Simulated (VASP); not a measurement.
# Li5B in VASP: single point with r2SCAN

Aim: the single point of Li5B with r2SCAN.

All numbers are computed with VASP 6.6.1; they aren't measurements. Logs are shortened: lines on timing, memory, paths and dates and some standing lists are left out, and cuts for length are marked.

## Step 1: The cell of the first run

The cell holds a slab with vacuum, 6 atoms: a = 3.477 Å, b = 3.477 Å, c = 25.954 Å, α = 90.00°, β = 90.00°, γ = 90.00°.

## Step 2: Single point, r2SCAN

File POSCAR:

```
Li5B
1.0
    3.4770929272      0.0000000000      0.0000000000
    0.0000000000      3.4770929272      0.0000000000
    0.0000000000      0.0000000000     25.9541858545
Li B
5 1
Direct
    0.5000000000      0.5000000000      0.3275001592
    0.0000000000      0.0000000000      0.3944853644
    0.5000000000      0.5000000000      0.4599513446
    0.0000000000      0.0000000000      0.5416644857
    0.5000000000      0.5000000000      0.5644008675
    0.0000000000      0.5000000000      0.6064921565
```

File INCAR.step1:

```
  PREC = Accurate
  ENCUT = 520
  ISMEAR = 0
  SIGMA = 0.1
  LREAL = False
  LASPH = True
  NELM = 80
  LDIPOL = True
  IDIPOL = 3
  DIPOL = 0.5 0.5 0.482
  NBANDS = 18
  GGA = PE
  ALGO = Normal
  EDIFF = 1E-4
  LWAVE = True
  LCHARG = False
```

File INCAR.step2:

```
  PREC = Accurate
  ENCUT = 520
  EDIFF = 1E-7
  ISMEAR = 0
  SIGMA = 0.1
  LREAL = False
  LASPH = True
  NELM = 80
  ALGO = Normal
  ISIF = 2
  LWAVE = False
  LCHARG = True
  LDIPOL = True
  IDIPOL = 3
  DIPOL = 0.5 0.5 0.482
  METAGGA = R2SCAN
  LMIXTAU = True
  LELF = True
  LVHAR = True
  LVACPOTAV = True
  NBANDS = 18
  ISTART = 1
```

File KPOINTS:

```
regular mesh
0
Gamma
  8 8 1
```

Potentials or basis: VASP PAW PBE potentials, release 64 (Li_sv, B).

On the command line:

```bash
> cat potpaw_PBE.64/Li_sv/POTCAR potpaw_PBE.64/B/POTCAR > POTCAR
> cp INCAR.step1 INCAR
> mpirun -np 1 vasp_std > vasp.out
> cp INCAR.step2 INCAR
> mpirun -np 1 vasp_std > vasp.out
```

OUTCAR:

```text
PREC = Accurate
   ENCUT = 520
   EDIFF = 1E-7
   ISMEAR = 0
   LREAL = False
   LASPH = True
   NELM = 80
   ISIF = 2
   METAGGA = R2SCAN
   ISTART = 1

 ion  position               nearest neighbor table
   1  0.500  0.500  0.328-
   2  0.000  0.000  0.394-
   3  0.500  0.500  0.460-
   4  0.000  0.000  0.542-   5 2.53   5 2.53   5 2.53   5 2.53
   5  0.500  0.500  0.564-   6 2.05   6 2.05   4 2.53   4 2.53   4 2.53   4 2.53
   6  0.000  0.500  0.606-   5 2.05   5 2.05

  LATTYP: Found a simple tetragonal cell.
 ALAT       =     3.4770929272
 C/A-ratio  =     7.4643348331

  Lattice vectors:

 A1 = (   3.4770929272,   0.0000000000,   0.0000000000)
 A2 = (   0.0000000000,   3.4770929272,   0.0000000000)
 A3 = (   0.0000000000,   0.0000000000,  25.9541858545)

Analysis of symmetry for initial positions (statically):
=====================================================================
 Subroutine PRICEL returns:
 Original cell was already a primitive cell.

 Routine SETGRP: Setting up the symmetry group for a
 simple tetragonal supercell.

 Subroutine GETGRP returns: Found  4 space group operations
 (whereof  4 operations were pure point group operations)
 out of a pool of 16 trial point group operations.

The static configuration has the point symmetry C_2v.

Analysis of symmetry for dynamics (positions and initial velocities):
=====================================================================
 Subroutine PRICEL returns:
 Original cell was already a primitive cell.

 Routine SETGRP: Setting up the symmetry group for a
 simple tetragonal supercell.

 Subroutine GETGRP returns: Found  4 space group operations
 (whereof  4 operations were pure point group operations)
 out of a pool of 16 trial point group operations.

The dynamic configuration has the point symmetry C_2v.

 Subroutine INISYM returns: Found  4 space group operations
 (whereof  4 operations are pure point group operations),
 and found     1 'primitive' translations

----------------------------------------------------------------------------------------

                                     Primitive cell

  volume of cell :     313.7907

  direct lattice vectors                    reciprocal lattice vectors
     3.477092927  0.000000000  0.000000000     0.287596570  0.000000000  0.000000000
     0.000000000  3.477092927  0.000000000     0.000000000  0.287596570  0.000000000
     0.000000000  0.000000000 25.954185855     0.000000000  0.000000000  0.038529430

[... 98 lines left out ...]
   POTIM  = 0.5000    time-step for ionic-motion
   TEBEG  =    0.0;   TEEND  =   0.0 temperature during run
   PSTRESS=    0.0 pullay stress
   NELECT =      18.0000    total number of electrons
   NUPDOWN=      -1.0000    fix difference up-down
   EMIN   =  10.00;   EMAX   =-10.00  energy-range for DOS
   EFERMI =   0.00;   METHOD = LEGACY
   ISMEAR =     0;   SIGMA  =   0.10  broadening in eV -4-tet -1-fermi 0-gaus
   EFERMI_NEDOS =   21; number of points for ismear=-14 and -15
   IALGO  =     38    algorithm
   IMIX   =      4    mixing-type and parameters
     AMIX     =   0.40;   BMIX     =  1.00
     AMIX_MAG =   1.60;   BMIX_MAG =  1.00
  volume/ion in A,a.u.               =      52.30       352.93
  Fermi-wavevector in a.u.,A,eV,Ry     =   0.631373  1.193121  5.423707  0.398631
  Thomas-Fermi vector in A             =   1.694325
   LORBIT       =      0    0 simple, 1 ext, 2 COOP (PROOUT), +10 PAW based schemes
   METAGGA = R2SCAN    functional components
   LHFCALC =     F    Hartree Fock is set to
   AEXX    =    0.0000 exact exchange contribution
   IVDW    =     0    specifies the selected vdW correction
   LEPSILON=     F    determine dielectric tensor
   LRPA    =     F    only Hartree local field effects (RPA)
 non-spin polarized calculation
 Gauss-broadening in eV      SIGMA  =   0.10
  energy-cutoff  :      520.00
  volume of cell :      313.79
 maximum number of plane-waves:      8529
 NGX is ok and might be reduce to    28

 number of electron      18.0000039 magnetization

 dipolmoment           0.000000      0.000000      0.163355 electrons x Angstroem

 Free energy of the ion-electron system (eV)
  ---------------------------------------------------
  ext. energy  EPLUGINS =         0.00000000
  ---------------------------------------------------
  free energy    TOTEN  =       -14.27167813 eV

  energy without entropy =      -14.25604068  energy(sigma->0) =      -14.26385941

 E-fermi :  -2.5039     XC(G=0):  -3.2885

 val. band max:       -2.5065328267   @ k =   0.5000   0.3750   0.0000
 cond. band min:      -2.4951385951   @ k =   0.2500   0.0000   0.0000
 fundamental gap:      0.0113942316
 Fermi energy:        -2.5038809787

 k-point     1 :       0.0000    0.0000    0.0000
  band No.  band energies     occupation
      1     -51.4670      2.00000
      2     -50.8489      2.00000
      3     -50.6966      2.00000
      4     -50.0551      2.00000
      5     -49.7781      2.00000
      6      -9.2840      2.00000
[... 481 lines left out ...]
      5     -49.7828      2.00000
      6      -7.7830      2.00000
[... 10 lines left out ...]
     17       1.8245      0.00000
     18       3.0533      0.00000

 [... further k-points ...]

------------------------ aborting loop because EDIFF is reached ----------------------------------------

  FORCE on cell =-STRESS in cart. coord.  units (eV):
  Direction    XX          YY          ZZ          XY          YZ          ZX
  --------------------------------------------------------------------------------------
  -------------------------------------------------------------------------------------
  Total        1.5547719     -0.7098012     -0.1378295      0.0000000      0.0000000      0.0000000
  in kB        7.9384783     -3.6241593     -0.7037408      0.0000000      0.0000000      0.0000000
  external PRESSURE =       1.2035261 kB  Pullay stress =       0.0000000 kB

 VOLUME and BASIS-vectors are now :
 -----------------------------------------------------------------------------
  energy-cutoff  :      520.00
  volume of cell :      313.79
      direct lattice vectors                 reciprocal lattice vectors
     3.477092927  0.000000000  0.000000000     0.287596570  0.000000000  0.000000000
     0.000000000  3.477092927  0.000000000     0.000000000  0.287596570  0.000000000
     0.000000000  0.000000000 25.954185855     0.000000000  0.000000000  0.038529430

 POSITION                                       TOTAL-FORCE (eV/Angst)
 -----------------------------------------------------------------------------------
      1.73855      1.73855      8.50000         0.000000      0.000000      0.013643
      0.00000      0.00000     10.23855         0.000000      0.000000      0.028370
      1.73855      1.73855     11.93766         0.000000      0.000000     -0.016290
      0.00000      0.00000     14.05846         0.000000      0.000000     -0.026903
      1.73855      1.73855     14.64857         0.000000      0.000000     -0.002662
      0.00000      1.73855     15.74101         0.000000      0.000000      0.003842
 -----------------------------------------------------------------------------------
    total drift:                                0.000000      0.000000      0.092611

  FREE ENERGIE OF THE ION-ELECTRON SYSTEM (eV)
  ---------------------------------------------------
  free  energy   TOTEN  =       -14.2716781336 eV

  energy  without entropy=      -14.2560406845  energy(sigma->0) =      -14.26385941

 vacuum level on the upper side and lower side of the slab         3.024         0.579
```

OUTCAR.step1:

```text
PREC = Accurate
   ENCUT = 520
   ISMEAR = 0
   LREAL = False
   LASPH = True
   NELM = 80
   GGA = PE
   EDIFF = 1E-4

 ion  position               nearest neighbor table
[... 742 lines left out ...]
      0.00000      1.73855     15.74101         0.000000      0.000000      0.012482
 -----------------------------------------------------------------------------------
    total drift:                                0.000000      0.000000      0.000746

  FREE ENERGIE OF THE ION-ELECTRON SYSTEM (eV)
  ---------------------------------------------------
  free  energy   TOTEN  =       -11.4389252123 eV

  energy  without entropy=      -11.4218520335  energy(sigma->0) =      -11.43038862

 vacuum level on the upper side and lower side of the slab         2.633         0.246
```

Run time: 17 min. Hardware: 1 thread of Intel Xeon 6975P-C (Granite Rapids), shared host; peak memory 0.48 GiB.

What came out:

```
Free energy            : -14.2717 eV
Largest force          : 0.028 eV/Å
Band gap on the k mesh : zero (bands 9 and 10 overlap by 0.79 eV)
```

Forces on the atoms (eV/Å):
```
Li   0.000  0.000  0.014
Li   0.000  0.000  0.028
Li   0.000  0.000 -0.016
Li   0.000  0.000 -0.027
Li   0.000  0.000 -0.003
B    0.000  0.000  0.004
```

Caveat: the cutoff is under 1.25 times the usual one of these potentials, so pressure, stress and relaxed cells hold a basis-set (Pulay) error; the PAW data sets were made with another functional, which shifts forces and pressure a little.
